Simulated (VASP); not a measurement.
# InP (F-43m) in VASP: notebook, part 2 of 2

VASP 6.6.1.

## Step 3: G0W0 quasiparticle levels, r2SCAN

The input, POSCAR:

```
InP
1.0
    0.0000000000      2.9538133435      2.9538133435
    2.9538133435      0.0000000000      2.9538133435
    2.9538133435      2.9538133435      0.0000000000
In P
1 1
Direct
    0.0000000000      0.0000000000      0.0000000000
    0.2500000000      0.2500000000      0.2500000000
```

The input, INCAR.step1:

```
PREC = Accurate
ENCUT = 500
EDIFF = 1E-8
ISMEAR = 0
SIGMA = 0.01
LREAL = F
LASPH = T
NELM = 60
ALGO = Normal
LWAVE = T
LCHARG = F
METAGGA = R2SCAN
LMIXTAU = T
```

The input, INCAR.step2:

```
PREC = Accurate
ENCUT = 500
EDIFF = 1E-8
ISMEAR = 0
SIGMA = 0.01
LREAL = F
LASPH = T
NELM = 1
ALGO = Exact
LWAVE = T
LCHARG = F
METAGGA = R2SCAN
LMIXTAU = T
NBANDS = 77
LOPTICS = T
ISTART = 1
```

The input, INCAR.step3:

```
PREC = Accurate
ENCUT = 500
EDIFF = 1E-8
ISMEAR = 0
SIGMA = 0.01
LREAL = F
LASPH = T
ALGO = EVGW0
LWAVE = F
LCHARG = F
METAGGA = R2SCAN
LMIXTAU = T
NELMGW = 1
NBANDS = 77
ENCUTGW = 150.0
NOMEGA = 96
PRECFOCK = Fast
ISTART = 1
NBANDSGW = 17
OMEGAMAX = 20
```

The input, KPOINTS:

```
regular mesh
0
Gamma
  4 4 4
```

Potentials or basis: VASP PAW PBE potentials, release 64 (In_d_GW, P_GW).

Run with:

```sh
> cat potpaw_PBE.64/In_d_GW/POTCAR potpaw_PBE.64/P_GW/POTCAR > POTCAR
> cp INCAR.step1 INCAR
> mpirun -np 1 vasp_std > vasp.out
> cp INCAR.step2 INCAR
> mpirun -np 1 vasp_std > vasp.out
> cp INCAR.step3 INCAR
> mpirun -np 1 vasp_std > vasp.out
```

OUTCAR:

```text
PREC = Accurate
   ENCUT = 500
   EDIFF = 1E-8
   ISMEAR = 0
   LREAL = F
   LASPH = T
   METAGGA = R2SCAN
   NELMGW = 1
   ENCUTGW = 150.0
   PRECFOCK = Fast
   ISTART = 1

 ion  position               nearest neighbor table
   1  0.000  0.000  0.000-   2 2.56   2 2.56   2 2.56   2 2.56
   2  0.250  0.250  0.250-   1 2.56   1 2.56   1 2.56   1 2.56

  LATTYP: Found a face centered cubic cell.
 ALAT       =     5.9076266870

  Lattice vectors:

 A1 = (   0.0000000000,   2.9538133435,   2.9538133435)
 A2 = (   2.9538133435,   0.0000000000,   2.9538133435)
 A3 = (   2.9538133435,   2.9538133435,   0.0000000000)

Analysis of symmetry for initial positions (statically):
=====================================================================
 Subroutine PRICEL returns:
 Original cell was already a primitive cell.

 Routine SETGRP: Setting up the symmetry group for a
 face centered cubic supercell.

 Subroutine GETGRP returns: Found 24 space group operations
 (whereof 24 operations were pure point group operations)
 out of a pool of 48 trial point group operations.

The static configuration has the point symmetry T_d .

Analysis of symmetry for dynamics (positions and initial velocities):
=====================================================================
 Subroutine PRICEL returns:
 Original cell was already a primitive cell.

 Routine SETGRP: Setting up the symmetry group for a
 face centered cubic supercell.

 Subroutine GETGRP returns: Found 24 space group operations
 (whereof 24 operations were pure point group operations)
[... 77 lines left out ...]
   ISTART =      1    job   : 0-new  1-cont  2-samecut
   ICHARG =      0    charge: 1-file 2-atom 10-const
   ISPIN  =      1    spin polarized calculation?
   LNONCOLLINEAR =      F non collinear calculations
   LSORBIT =      F    spin-orbit coupling
   LASPH  =      T    aspherical Exc in radial PAW
   ENCUT  =  500.0 eV  36.75 Ry    6.06 a.u.   7.62  7.62  7.62*2*pi/ulx,y,z
   NELM   =     60;   NELMIN=  2; NELMDL=  0     # of ELM steps
   EDIFF  = 0.1E-07   stopping-criterion for ELM
   LREAL  =      F    real-space projection
   EDIFFG = 0.1E-06   stopping-criterion for IOM
   NSW    =      0    number of steps for IOM
   IBRION =     -1    ionic relax: 0-MD 1-quasi-New 2-CG
   NFREE  =      0    steps in history (QN), initial steepest desc. (CG)
   ISIF   =      0    stress and relaxation
   ISYM   =      3    0-nonsym 1-usesym 2-fastsym
   POTIM  = 0.5000    time-step for ionic-motion
   TEBEG  =    0.0;   TEEND  =   0.0 temperature during run
   PSTRESS=    0.0 pullay stress
   NELECT =      18.0000    total number of electrons
   NUPDOWN=      -1.0000    fix difference up-down
   EMIN   =  10.00;   EMAX   =-10.00  energy-range for DOS
   EFERMI =   0.00;   METHOD = LEGACY
   ISMEAR =     0;   SIGMA  =   0.01  broadening in eV -4-tet -1-fermi 0-gaus
   EFERMI_NEDOS =   21; number of points for ismear=-14 and -15
   IALGO  =     38    algorithm
   IMIX   =      4    mixing-type and parameters
     AMIX     =   0.40;   BMIX     =  1.00
     AMIX_MAG =   1.60;   BMIX_MAG =  1.00
  volume/ion in A,a.u.               =      25.77       173.92
  Fermi-wavevector in a.u.,A,eV,Ry     =   1.152850  2.178570 18.082986  1.329062
  Thomas-Fermi vector in A             =   2.289498
   LORBIT       =      0    0 simple, 1 ext, 2 COOP (PROOUT), +10 PAW based schemes
   METAGGA = R2SCAN    functional components
   LHFCALC =     T    Hartree Fock is set to
   PRECFOCK=fast      Normal, Fast or Accurate (Low or Medium for compatibility)
   ENCUT4O =  -1.0   cutoff for four orbital integrals eV
   NKREDX  =     1    reduce k-point grid by
   NKREDY  =     1    reduce k-point grid by
   NKREDZ  =     1    reduce k-point grid by
   AEXX    =    1.0000 exact exchange contribution
   HFSCREEN=    0.0000 screening length (either q_TF or 0.3 A-1)
   HFSCREENC=   0.0000 screening length for correlation (either q_TF or 0.3 A-1)
   ENCUTFOCK=  -1.0 apply spherical cutoff to Coloumb kernel
   IVDW    =     0    specifies the selected vdW correction
   LEPSILON=     F    determine dielectric tensor
   LRPA    =     F    only Hartree local field effects (RPA)
   LRPAFORCE           =     F    calculate RPA forces
   ENCUTGW             = 150.0    cutoff for response function in eV
   ENCUTGWSOFT         = 120.0    soft cutoff for Coulomb kernel in GW response function in eV
   ENCUTLF             =  -1.0    cutoff for local field effects
   NELMGW              =     1    number of iterations in solving QP/BSE equation
   NELMHF              =     1    number of iterations in the inner HF iteration
   NKREDLFX            =     1    NKREDLFY  =   1   NKREDLFZ  =   1
 non-spin polarized calculation
 Gauss-broadening in eV      SIGMA  =   0.01
  energy-cutoff  :      500.00
  volume of cell :       51.54
 maximum number of plane-waves:      1363
  NGX = 18; NGY = 18; NGZ = 18
   NGX = 15   NGY = 15   NGZ = 15
 maximum number of plane-waves:       228
 NGX is ok and might be reduce to    18

 QP shifts <psi_nk| G(iteration)W_0 |psi_nk>: iteration 1
 for sc-GW calculations column KS-energies equals QP-energies in previous step
 and V_xc(KS)=  KS-energies - (<T + V_ion + V_H > + <T+V_H+V_ion>^1  + <V_x>^1)

 k-point   1 :       0.0000    0.0000    0.0000
  band No.  KS-energies  QP-energies   sigma(KS)   V_xc(KS)     V^pw_x(r,r')   Z            occupation Imag(sigma)

      1     -11.1431     -12.9596     -19.7980     -17.3518     -25.3740       0.7426       2.0000       0.5816
      2     -11.1431     -12.9596     -19.7980     -17.3518     -25.3740       0.7426       2.0000       0.5816
      3     -11.1431     -12.9596     -19.7980     -17.3518     -25.3740       0.7426       2.0000       0.5816
      4     -10.9847     -12.8117     -19.8886     -17.4240     -25.4089       0.7413       2.0000       0.4913
      5     -10.9847     -12.8117     -19.8886     -17.4240     -25.4089       0.7413       2.0000       0.4913
      6      -8.2960      -8.1891     -11.7489     -11.9225     -18.1855       0.6156       2.0000       0.8765
[... 143 lines left out ...]
      3     -11.0468     -12.8923     -19.9040     -17.4392     -25.4576       0.7487       2.0000       0.5772
      4     -11.0046     -12.8272     -19.8636     -17.3996     -25.3867       0.7397       2.0000       0.5066
      5     -10.9695     -12.7999     -19.8961     -17.4345     -25.4252       0.7436       2.0000       0.4944
      6      -5.8482      -5.7816     -12.9902     -13.0868     -18.6720       0.6889       2.0000       0.6938
[... 9 lines left out ...]
     16      16.1241      16.2564      -9.7960      -9.9766      -3.9863       0.7329       0.0000      -0.5153
     17      16.1293      15.9462      -8.9959      -8.7493      -3.3624       0.7425       0.0000      -0.5077
```

OUTCAR.step1:

```text
PREC = Accurate
   ENCUT = 500
   EDIFF = 1E-8
   ISMEAR = 0
   LREAL = F
   LASPH = T
[... 328 lines left out ...]
 -----------------------------------------------------------------------------------
      0.00000      0.00000      0.00000        -0.000000     -0.000000     -0.000000
      1.47691      1.47691      1.47691         0.000000      0.000000      0.000000
 -----------------------------------------------------------------------------------
    total drift:                               -0.000006     -0.000006     -0.000006

  FREE ENERGIE OF THE ION-ELECTRON SYSTEM (eV)
  ---------------------------------------------------
  free  energy   TOTEN  =       -32.2194914942 eV

  energy  without entropy=      -32.2194914942  energy(sigma->0) =      -32.21949149
```

OUTCAR.step2:

```text
PREC = Accurate
   ENCUT = 500
   EDIFF = 1E-8
   ISMEAR = 0
   LREAL = F
[... 728 lines left out ...]
     0.00000    22.90027    22.90027    22.90027     0.00000    -0.00000    -0.00000
     0.94323    36.57164    36.57164    36.57164     0.00000    -0.00000    -0.00000
     1.88646    15.66158    15.66158    15.66158     0.00000    -0.00000    -0.00000
     2.82970   -24.00149   -24.00149   -24.00149     0.00000     0.00000    -0.00000
     3.77293    14.73196    14.73196    14.73196     0.00000     0.00000    -0.00000
     4.71616   -22.46892   -22.46892   -22.46892    -0.00000    -0.00000     0.00000
[... 92 lines left out ...]
    92.43678     0.91076     0.91076     0.91076    -0.00000     0.00000     0.00000
    93.38001     0.91331     0.91331     0.91331    -0.00000     0.00000     0.00000
```

Wall time 3.6 min (1 thread of AMD EPYC 9R45 (Zen 5), shared host); peak memory 0.55 GiB.

What came out:

```yaml
Quasiparticle_gap: 1.26 eV
Least_direct_quasiparticle_gap: 1.26 eV
Band_gap_of_the_starting_levels_on_the_mesh: 1.01 eV
Least_direct_gap_of_the_starting_levels_on_the_mesh: 1.01 eV
```

Caveat: the k points lie up to 0.46 Å⁻¹ apart; bands, screening cutoff and mesh are small and nothing is extrapolated, so the quasiparticle values aren't converged; spin-orbit coupling is left out, which moves the levels of the heavy elements.
